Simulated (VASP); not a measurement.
Write the native input for VASP 6.6.1 that does the following.

- Task: single point
- Functional: PBE
- Potentials or basis: VASP PAW PBE potentials, release 64 (In_d, Sb)
- Cutoff: 500 eV
- k mesh: 4 × 4 × 3
- Occupations: fermi-dirac, width 0.05 eV
- Spin: no spin polarisation
- Dipole correction: no
- Further INCAR settings: ALGO = Normal; EDIFF = 1e-06; NBANDS = 26

The structure of InSb lies in POSCAR:

```
InSb
1.0
    3.2995890000      3.3022730000      0.0446630000
   -3.3432060000      3.3458900000     -0.0035340000
    0.0481980000      0.0411290000      6.6635780000
In Sb
2 2
Direct
    0.9991750000      0.9841470000      0.9982210000
    0.4896070000      0.4989920000      0.5061920000
    0.4858610000      0.0022930000      0.2458620000
    0.9996540000      0.4857870000      0.7557650000
```

One way to write it, as run:

INCAR

```
SYSTEM = InSb
PREC = Accurate
ENCUT = 500
EDIFF = 1E-6
ISMEAR = -1
SIGMA = 0.05
LREAL = .False.
LASPH = .True.
NELM = 120
ALGO = Normal
ISIF = 2
LWAVE = .False.
LCHARG = .False.
GGA = PE
NBANDS = 26
GGA_COMPAT = .False.
```

KPOINTS

```
Automatic mesh
0
Gamma
  4 4 3
  0 0 0
```

Potentials or basis: VASP PAW PBE potentials, release 64 (In_d, Sb).

Run with:

```console
$ cat potpaw_PBE.64/In_d/POTCAR potpaw_PBE.64/Sb/POTCAR > POTCAR
$ mpirun -np 1 vasp_std > vasp.out
```

It gave:

```yaml
Pressure: 0.0 GPa
Largest_force: 0.527 eV/Å
```

Wall time 39 s on 1 thread of Intel(R) Xeon(R) 6975P-C (Granite Rapids) (shared host), peak memory 0.28 GiB.
